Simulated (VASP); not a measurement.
# SiCCl2 in VASP: notebook

The runs below take SiCCl2 through single point, with PBE+D3(BJ).

Everything below comes from runs of VASP 6.6.1. Logs are shortened: lines on timing, memory, paths and dates and some standing lists are left out, and cuts for length are marked.

## Step 1: The cell of the first run

The cell holds a slab with vacuum, 4 atoms: a = 3.412 Å, b = 3.412 Å, c = 32.000 Å, α = 90.00°, β = 90.00°, γ = 120.00°.

## Step 2: Single point, PBE+D3(BJ)

INCAR reads:

```
SYSTEM = SiCCl2
PREC = Accurate ; ENCUT = 520
EDIFF = 1E-6 ; ISMEAR = 0
SIGMA = 0.02 ; LREAL = .FALSE.
LASPH = .TRUE. ; NELM = 120
ALGO = Normal ; ISIF = 2
LWAVE = .FALSE. ; LCHARG = .FALSE.
LDIPOL = .TRUE. ; IDIPOL = 3
DIPOL = 0.5 0.5 0.497 ; GGA = PE
IVDW = 12 ; NBANDS = 19
GGA_COMPAT = .FALSE. ; NELMDL = -8
```

KPOINTS reads:

```
Automatic mesh
0
G
  9 9 1
  0 0 0
```

POSCAR reads:

```
SiCCl2
1.0
    3.4120000000      0.0000000000      0.0000000000
   -1.7060000000      2.9548786777      0.0000000000
    0.0000000000      0.0000000000     32.0000000000
C Si Cl
1 1 2
Direct
    0.3333333333      0.6666666667      0.5069464231
    0.6666666667      0.3333333333      0.4905824186
    0.3333333333      0.6666666667      0.5616871210
    0.6666666667      0.3333333333      0.4295621210
```

Potentials or basis: VASP PAW PBE potentials, release 64 (C, Si, Cl).

Run with:

```console
$ cat potpaw_PBE.64/C/POTCAR potpaw_PBE.64/Si/POTCAR potpaw_PBE.64/Cl/POTCAR > POTCAR
$ mpirun -np 1 vasp_std > vasp.out
```

OUTCAR:

```text
SYSTEM = SiCCl2
   PREC = Accurate
   ENCUT = 520
   EDIFF = 1E-6
   ISMEAR = 0
   LREAL = .FALSE.
   LASPH = .TRUE.
   NELM = 120
   ISIF = 2
   GGA = PE
   IVDW = 12
   NELMDL = -8
 IVDW          = 12

 ion  position               nearest neighbor table
   1  0.333  0.667  0.507-   3 1.75   2 2.04   2 2.04   2 2.04
   2  0.667  0.333  0.491-   4 1.95   1 2.04   1 2.04   1 2.04
   3  0.333  0.667  0.562-   1 1.75
   4  0.667  0.333  0.430-   2 1.95

  LATTYP: Found a hexagonal cell.
 ALAT       =     3.4120000000
 C/A-ratio  =     9.3786635404

  Lattice vectors:

 A1 = (   3.4120000000,   0.0000000000,   0.0000000000)
 A2 = (  -1.7060000000,   2.9548786777,   0.0000000000)
 A3 = (   0.0000000000,   0.0000000000,  32.0000000000)

Analysis of symmetry for initial positions (statically):
=====================================================================
 Subroutine PRICEL returns:
 Original cell was already a primitive cell.

 Routine SETGRP: Setting up the symmetry group for a
 hexagonal supercell.

 Subroutine GETGRP returns: Found  6 space group operations
 (whereof  6 operations were pure point group operations)
 out of a pool of 24 trial point group operations.

The static configuration has the point symmetry C_3v.

Analysis of symmetry for dynamics (positions and initial velocities):
=====================================================================
 Subroutine PRICEL returns:
 Original cell was already a primitive cell.

 Routine SETGRP: Setting up the symmetry group for a
 hexagonal supercell.

 Subroutine GETGRP returns: Found  6 space group operations
 (whereof  6 operations were pure point group operations)
 out of a pool of 24 trial point group operations.

The dynamic configuration has the point symmetry C_3v.

 Subroutine INISYM returns: Found  6 space group operations
 (whereof  6 operations are pure point group operations),
 and found     1 'primitive' translations

----------------------------------------------------------------------------------------

                                     Primitive cell

  volume of cell :     322.6255

  direct lattice vectors                    reciprocal lattice vectors
     3.412000000  0.000000000  0.000000000     0.293083236  0.169211685  0.000000000
    -1.706000000  2.954878678  0.000000000     0.000000000  0.338423370  0.000000000
     0.000000000  0.000000000 32.000000000     0.000000000  0.000000000  0.031250000

  length of vectors
     3.412000000  3.412000000 32.000000000     0.338423370  0.338423370  0.031250000
[... 81 lines left out ...]
   TEBEG  =    0.0;   TEEND  =   0.0 temperature during run
   PSTRESS=    0.0 pullay stress
   NELECT =      22.0000    total number of electrons
   NUPDOWN=      -1.0000    fix difference up-down
   EMIN   =  10.00;   EMAX   =-10.00  energy-range for DOS
   EFERMI =   0.00;   METHOD = LEGACY
   ISMEAR =     0;   SIGMA  =   0.02  broadening in eV -4-tet -1-fermi 0-gaus
   EFERMI_NEDOS =   21; number of points for ismear=-14 and -15
   IALGO  =     38    algorithm
   IMIX   =      4    mixing-type and parameters
     AMIX     =   0.40;   BMIX     =  1.00
     AMIX_MAG =   1.60;   BMIX_MAG =  1.00
  volume/ion in A,a.u.               =      80.66       544.30
  Fermi-wavevector in a.u.,A,eV,Ry     =   0.668831  1.263907  6.086355  0.447334
  Thomas-Fermi vector in A             =   1.743861
   LORBIT       =      0    0 simple, 1 ext, 2 COOP (PROOUT), +10 PAW based schemes
   GGA     = PE    functional components
   LHFCALC =     F    Hartree Fock is set to
   AEXX    =    0.0000 exact exchange contribution
   IVDW    =    12    specifies the selected vdW correction
   LEPSILON=     F    determine dielectric tensor
   LRPA    =     F    only Hartree local field effects (RPA)
 non-spin polarized calculation
 Gauss-broadening in eV      SIGMA  =   0.02
  energy-cutoff  :      520.00
  volume of cell :      322.63
 maximum number of plane-waves:      8739
 NGX is ok and might be reduce to    28
   NGX = 13   NGY = 13   NGZ =119

 dipolmoment           0.000000      0.000000     -0.000009 electrons x Angstroem

 number of electron      21.9999999 magnetization

 dipolmoment           0.000000      0.000000      0.006122 electrons x Angstroem

 Free energy of the ion-electron system (eV)
  ---------------------------------------------------
  ext. energy  EPLUGINS =         0.00000000
  ---------------------------------------------------
  free energy    TOTEN  =       -19.08030862 eV

  energy without entropy =      -19.08030862  energy(sigma->0) =      -19.08030862

 E-fermi :  -3.3355     XC(G=0):  -2.3570

 val. band max:       -3.4523430390   @ k =   0.0000   0.0000   0.0000
 cond. band min:      -1.8939302482   @ k =   0.0000   0.0000   0.0000
 fundamental gap:      1.5584127908
 Fermi energy:        -3.3355121590

 k-point     1 :       0.0000    0.0000    0.0000
  band No.  band energies     occupation
      1     -20.6924      2.00000
      2     -19.8321      2.00000
      3     -15.2677      2.00000
      4     -10.4568      2.00000
      5      -7.7951      2.00000
      6      -6.7884      2.00000
[... 241 lines left out ...]
      6      -8.7678      2.00000
[... 11 lines left out ...]
     18       6.1294      0.00000
     19       6.2628      0.00000

------------------------ aborting loop because EDIFF is reached ----------------------------------------

 vacuum level on the upper side and lower side of the slab       (xc-potential included)         0.047        -0.061

 Edisp (eV)   -0.69638

 E8    (eV) :    -0.2654

  FORCE on cell =-STRESS in cart. coord.  units (eV):
  Direction    XX          YY          ZZ          XY          YZ          ZX
  --------------------------------------------------------------------------------------
  -------------------------------------------------------------------------------------
  Total      -4.09591    -4.09591     7.95929    -0.00000     0.00000     0.00000
  in kB     -20.34052   -20.34052    39.52632    -0.00000     0.00000     0.00000
  external pressure =       -0.38 kB  Pullay stress =        0.00 kB

 VOLUME and BASIS-vectors are now :
 -----------------------------------------------------------------------------
  energy-cutoff  :      520.00
  volume of cell :      322.63
      direct lattice vectors                 reciprocal lattice vectors
     3.412000000  0.000000000  0.000000000     0.293083236  0.169211685  0.000000000
    -1.706000000  2.954878678  0.000000000     0.000000000  0.338423370  0.000000000
     0.000000000  0.000000000 32.000000000     0.000000000  0.000000000  0.031250000

 POSITION                                       TOTAL-FORCE (eV/Angst)
 -----------------------------------------------------------------------------------
     -0.00000      1.96992     16.22229        -0.000000      0.000000     -0.894631
      1.70600      0.98496     15.69864        -0.000000      0.000000      1.271170
     -0.00000      1.96992     17.97399         0.000000     -0.000000      1.827100
      1.70600      0.98496     13.74599         0.000000     -0.000000     -2.203638
 -----------------------------------------------------------------------------------
    total drift:                                0.000000      0.000000      0.000150

  FREE ENERGIE OF THE ION-ELECTRON SYSTEM (eV)
  ---------------------------------------------------
  free  energy   TOTEN  =       -19.7766867963 eV

  energy  without entropy=      -19.7766867963  energy(sigma->0) =      -19.77668680

 vacuum level on the upper side and lower side of the slab         2.125         2.015
```

Wall time 3.5 min (1 thread of Intel Xeon 8481C, shared host); peak memory 0.49 GiB.

What came out:

- Free energy: -19.7767 eV
- Largest force: 2.204 eV/Å
- Band gap on the k mesh: 1.56 eV
- Dispersion energy per atom: -0.174 eV

Forces on the atoms (eV/Å):
```
C    0.000  0.000 -0.895
Si   0.000  0.000  1.271
Cl   0.000  0.000  1.827
Cl   0.000  0.000 -2.204
```

## Step 3: Single point, PBE+D3(BJ)

This run uses another cell than the first one.

INCAR reads:

```
PREC = Accurate
ENCUT = 520
EDIFF = 1E-6
ISMEAR = 0
SIGMA = 0.02
LREAL = False
LASPH = True
NELM = 120
ALGO = Normal
ISIF = 2
LWAVE = False
LCHARG = False
LDIPOL = True
IDIPOL = 3
DIPOL = 0.5 0.5 0.497
GGA = PE
IVDW = 12
NBANDS = 19
GGA_COMPAT = False
NELMDL = -8
```

KPOINTS reads:

```
regular mesh
0
Gamma
  9 9 1
```

POSCAR reads:

```
SiCCl2
1.0
    3.3580000000      0.0000000000      0.0000000000
   -1.6790000000      2.9081133059      0.0000000000
    0.0000000000      0.0000000000     32.0000000000
C Si Cl
1 1 2
Direct
    0.3333333333      0.6666666667      0.5072034934
    0.6666666667      0.3333333333      0.4904679315
    0.3333333333      0.6666666667      0.5631871210
    0.6666666667      0.3333333333      0.4280621210
```

Potentials or basis: VASP PAW PBE potentials, release 64 (C, Si, Cl).

Run with:

```console
$ cat potpaw_PBE.64/C/POTCAR potpaw_PBE.64/Si/POTCAR potpaw_PBE.64/Cl/POTCAR > POTCAR
$ mpirun -np 1 vasp_std > vasp.out
```

OUTCAR:

```text
PREC = Accurate
   ENCUT = 520
   EDIFF = 1E-6
   ISMEAR = 0
   LREAL = False
   LASPH = True
   NELM = 120
   ISIF = 2
   GGA = PE
   IVDW = 12
   NELMDL = -8
 IVDW          = 12

 ion  position               nearest neighbor table
   1  0.333  0.667  0.507-   3 1.79   2 2.01   2 2.01   2 2.01
   2  0.667  0.333  0.490-   4 2.00   1 2.01   1 2.01   1 2.01
   3  0.333  0.667  0.563-   1 1.79
   4  0.667  0.333  0.428-   2 2.00

  LATTYP: Found a hexagonal cell.
 ALAT       =     3.3580000000
 C/A-ratio  =     9.5294818344

  Lattice vectors:

 A1 = (   3.3580000000,   0.0000000000,   0.0000000000)
 A2 = (  -1.6790000000,   2.9081133059,   0.0000000000)
 A3 = (   0.0000000000,   0.0000000000,  32.0000000000)

Analysis of symmetry for initial positions (statically):
=====================================================================
 Subroutine PRICEL returns:
 Original cell was already a primitive cell.

 Routine SETGRP: Setting up the symmetry group for a
 hexagonal supercell.

 Subroutine GETGRP returns: Found  6 space group operations
 (whereof  6 operations were pure point group operations)
 out of a pool of 24 trial point group operations.

The static configuration has the point symmetry C_3v.

Analysis of symmetry for dynamics (positions and initial velocities):
=====================================================================
 Subroutine PRICEL returns:
 Original cell was already a primitive cell.

 Routine SETGRP: Setting up the symmetry group for a
 hexagonal supercell.

 Subroutine GETGRP returns: Found  6 space group operations
 (whereof  6 operations were pure point group operations)
 out of a pool of 24 trial point group operations.

The dynamic configuration has the point symmetry C_3v.

 Subroutine INISYM returns: Found  6 space group operations
 (whereof  6 operations are pure point group operations),
 and found     1 'primitive' translations

----------------------------------------------------------------------------------------
[... 112 lines left out ...]
   IVDW    =    12    specifies the selected vdW correction
   LEPSILON=     F    determine dielectric tensor
   LRPA    =     F    only Hartree local field effects (RPA)
 non-spin polarized calculation
 Gauss-broadening in eV      SIGMA  =   0.02
  energy-cutoff  :      520.00
  volume of cell :      312.49
 maximum number of plane-waves:      8471
 NGX is ok and might be reduce to    28
   NGX = 13   NGY = 13   NGZ =119

 dipolmoment           0.000000      0.000000      0.000241 electrons x Angstroem

 number of electron      22.0000002 magnetization

 dipolmoment           0.000000      0.000000     -0.000502 electrons x Angstroem

 Free energy of the ion-electron system (eV)
  ---------------------------------------------------
  ext. energy  EPLUGINS =         0.00000000
  ---------------------------------------------------
  free energy    TOTEN  =       -19.30633730 eV

  energy without entropy =      -19.30633730  energy(sigma->0) =      -19.30633730

 E-fermi :  -3.3635     XC(G=0):  -2.4232

 val. band max:       -3.4530985972   @ k =   0.0000   0.0000   0.0000
 cond. band min:      -1.5044455994   @ k =   0.0000   0.0000   0.0000
 fundamental gap:      1.9486529978
 Fermi energy:        -3.3635331561

 k-point     1 :       0.0000    0.0000    0.0000
  band No.  band energies     occupation
      1     -20.4990      2.00000
      2     -19.6261      2.00000
      3     -15.5224      2.00000
      4     -10.3827      2.00000
      5      -7.7277      2.00000
      6      -6.5316      2.00000
[... 241 lines left out ...]
      6      -8.6614      2.00000
[... 11 lines left out ...]
     18       6.3775      0.00000
     19       6.4188      0.00000

------------------------ aborting loop because EDIFF is reached ----------------------------------------

 vacuum level on the upper side and lower side of the slab       (xc-potential included)        -0.011        -0.002

 Edisp (eV)   -0.71222

 E8    (eV) :    -0.2714

  FORCE on cell =-STRESS in cart. coord.  units (eV):
  Direction    XX          YY          ZZ          XY          YZ          ZX
  --------------------------------------------------------------------------------------
  -------------------------------------------------------------------------------------
  Total      -2.96008    -2.96008     3.60069    -0.00000    -0.00000     0.00000
  in kB     -15.17649   -15.17649    18.46094    -0.00000    -0.00000     0.00000
  external pressure =       -3.96 kB  Pullay stress =        0.00 kB

 VOLUME and BASIS-vectors are now :
 -----------------------------------------------------------------------------
  energy-cutoff  :      520.00
  volume of cell :      312.49
      direct lattice vectors                 reciprocal lattice vectors
     3.358000000  0.000000000  0.000000000     0.297796307  0.171932778  0.000000000
    -1.679000000  2.908113306  0.000000000     0.000000000  0.343865556  0.000000000
     0.000000000  0.000000000 32.000000000     0.000000000  0.000000000  0.031250000

 POSITION                                       TOTAL-FORCE (eV/Angst)
 -----------------------------------------------------------------------------------
     -0.00000      1.93874     16.23051         0.000000      0.000000     -0.400034
      1.67900      0.96937     15.69497        -0.000000     -0.000000      0.584802
     -0.00000      1.93874     18.02199        -0.000000      0.000000      0.804500
      1.67900      0.96937     13.69799        -0.000000      0.000000     -0.989268
 -----------------------------------------------------------------------------------
    total drift:                                0.000000      0.000000      0.000328

  FREE ENERGIE OF THE ION-ELECTRON SYSTEM (eV)
  ---------------------------------------------------
  free  energy   TOTEN  =       -20.0185612215 eV

  energy  without entropy=      -20.0185612215  energy(sigma->0) =      -20.01856122

 vacuum level on the upper side and lower side of the slab         2.129         2.138
```

OSZICAR:

```text
N       E                     dE             d eps       ncg     rms          rms(c)
DAV:   1     0.197234456836E+03    0.19723E+03   -0.72289E+03   456   0.820E+02
DAV:   2     0.121146092144E+02   -0.18512E+03   -0.17462E+03   719   0.167E+02
DAV:   3    -0.194837879954E+02   -0.31598E+02   -0.31413E+02   575   0.826E+01
[... 16 lines left out ...]
DAV:  20    -0.193062918405E+02   -0.35802E-04   -0.73060E-07   551   0.413E-03    0.130E-03
DAV:  21    -0.193063181648E+02   -0.26324E-04   -0.46815E-07   532   0.279E-03    0.102E-03
DAV:  22    -0.193063268901E+02   -0.87253E-05   -0.15208E-07   544   0.150E-03    0.537E-04
DAV:  23    -0.193063366418E+02   -0.97518E-05   -0.24565E-07   478   0.165E-03    0.377E-04
DAV:  24    -0.193063373000E+02   -0.65811E-06   -0.12560E-08   576   0.441E-04
   1 F= -.20018561E+02 E0= -.20018561E+02  d E =-.543561E-12
```

stdout:

```text
POSCAR found type information on POSCAR C SiCl
 POSCAR found :  3 types and       4 ions
 scaLAPACK will be used
 LDA part: xc-table for (Slater+PW92), standard interpolation
 POSCAR, INCAR and KPOINTS ok, starting setup
 FFT: planning ... GRIDC
 FFT: planning ... GRID_SOFT
 FFT: planning ... GRID
 WAVECAR not read
 entering main loop
```

It took 3.9 min on 1 thread of Intel Xeon (Emerald Rapids), shared host; peak memory 0.48 GiB.

What came out:

| Property | Result |
| --- | --- |
| Free energy | -20.0186 eV |
| Largest force | 0.989 eV/Å |
| Band gap on the k mesh | 1.95 eV |
| Dispersion energy per atom | -0.178 eV |

Forces on the atoms (eV/Å):
```
C    0.000  0.000 -0.400
Si   0.000  0.000  0.585
Cl   0.000  0.000  0.804
Cl   0.000  0.000 -0.989
```

## Step 4: Single point, PBE+D3(BJ)

INCAR reads:

```
SYSTEM = SiCCl2
  PREC = Accurate
  ENCUT = 520
  EDIFF = 1E-6
  ISMEAR = 0
  SIGMA = 0.02
  LREAL = .False.
  LASPH = .True.
  NELM = 120
  ALGO = Normal
  ISIF = 2
  LWAVE = .False.
  LCHARG = .False.
  LDIPOL = .True.
  IDIPOL = 3
  DIPOL = 0.5 0.5 0.497
  GGA = PE
  IVDW = 12
  NBANDS = 19
  GGA_COMPAT = .False.
  NELMDL = -8
```

KPOINTS reads:

```
regular mesh
0
Gamma
  9 9 1
  0 0 0
```

POSCAR reads:

```
SiCCl2
1.0
    3.4120000000      0.0000000000      0.0000000000
   -1.7060000000      2.9548786777      0.0000000000
    0.0000000000      0.0000000000     32.0000000000
C Si Cl
1 1 2
Direct
    0.3333333333      0.6666666667      0.5079720263
    0.6666666667      0.3333333333      0.4901256628
    0.3333333333      0.6666666667      0.5676714960
    0.6666666667      0.3333333333      0.4235777460
```

Run with:

```console
$ cat potpaw_PBE.64/C/POTCAR potpaw_PBE.64/Si/POTCAR potpaw_PBE.64/Cl/POTCAR > POTCAR
$ mpirun -np 1 vasp_std > vasp.out
```

Wall time 2.4 min (1 thread of Intel Xeon (Emerald Rapids), shared host); peak memory 0.49 GiB.

The run converged. Its results:

* Free energy: -19.8013 eV
* Largest force: 1.432 eV/Å
* Band gap on the k mesh: 2.03 eV
* Dispersion energy per atom: -0.166 eV

Forces on the atoms (eV/Å):
```
C    0.000  0.000  0.324
Si   0.000  0.000 -0.373
Cl   0.000  0.000 -1.383
Cl   0.000  0.000  1.432
```

Levels at points of the mesh, in eV from the valence-band top:
```tsv
k point	band 8	band 9	band 10	band 11	band 12	band 13	band 14	band 15
(0.00, 0.00, 0.00)	-1.12	-1.12	0.00	0.00	2.03	2.60	5.32	5.32
```

## Step 5: The runs side by side

```tsv
cell	gap on the mesh (eV)	largest force (eV/Å)
a = 3.412, b = 3.412, c = 32.000 Å, angles 90.0, 90.0, 120.0°, 4 atoms, atomic positions A	1.56	2.20
a = 3.358, b = 3.358, c = 32.000 Å, angles 90.0, 90.0, 120.0°, 4 atoms, atomic positions B	1.95	0.99
a = 3.412, b = 3.412, c = 32.000 Å, angles 90.0, 90.0, 120.0°, 4 atoms, atomic positions C	2.03	1.43
```

Alike in all rows: task single point; level PBE+D3(BJ); potentials or basis VASP PAW PBE potentials, release 64 (C, Si, Cl); no spin polarisation; k mesh 9 × 9 × 1; cutoff (eV) 520; smearing gaussian 0.02 eV.

Absolute energies hang on the potentials; compare differences alone.
